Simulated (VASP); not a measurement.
Pd, 1 atom in the cell. The structure is cubic, space group Fm-3m (No. 225). The conventional cell has a = 3.875 Å, b = 3.875 Å, c = 3.875 Å, α = 90.00°, β = 90.00°, γ = 90.00°. Pd (site symmetry m-3m) has 12 Pd at 2.74 Å within 3.6 Å. 

* Program: VASP 6.6.1
* Task: single point
* Functional: PBEsol
* Potentials or basis: VASP PAW PBE potentials, release 64 (Pd)
* Cutoff: 500 eV
* k mesh: 18 × 18 × 18
* Occupations: gaussian, width 0.1 eV
* Spin: no spin polarisation
* Dipole correction: no
* Further INCAR settings: ALGO = Normal; EDIFF = 1e-06; NBANDS = 11

Potentials or basis: VASP PAW PBE potentials, release 64 (Pd).

Command:

```sh
$ cat potpaw_PBE.64/Pd/POTCAR > POTCAR
$ mpirun -np 1 vasp_std > vasp.out
```

Hardware: 1 thread of Intel Xeon 8481C, on a shared host.

Problem. How long does it take, and how much memory?

Solution. Run time: 17 s on 1 thread of Intel Xeon 8481C (shared host), peak memory 0.15 GiB. Counts: scf iterations 11, k points 195.
